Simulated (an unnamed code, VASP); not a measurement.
**Tl in VASP and in the unnamed code**

```
Tl
1.0
    -1.87060    1.87060    1.87060
     1.87060   -1.87060    1.87060
     1.87060    1.87060   -1.87060
Tl
1
Direct
  0.00000 0.00000 0.00000
```

Alike in both runs: task single point; functional LDA; k mesh 13 × 13 × 13; occupations fermi-dirac, width 0.1 eV; no spin polarisation.

```csv
,VASP,unnamed code
version,VASP 6.6.1,unnamed code
potentials or method,"VASP PAW LDA potentials, release 64 (Tl_d), cutoff 520 eV","plane waves (420 eV) with PAW, scalar-relativistic"
valence electrons in the cell,13,13
```

|  | VASP | unnamed code | unnamed code less VASP |
| --- | --- | --- | --- |
| pressure (GPa) | 2.1 | 2.0 | -0.11 |

LDA's correlation is that of Perdew and Zunger in VASP and of Perdew and Wang (1992) in the unnamed code.

Neither program's run includes spin-orbit coupling.

Run times:

- unnamed code: 0.5 s of wall time on 2 threads of an Intel Xeon 6975P-C (Granite Rapids).

Each run was timed once on a host shared with other jobs, which can slow it. A time includes anything else that the run computed. The unnamed code was a development build.
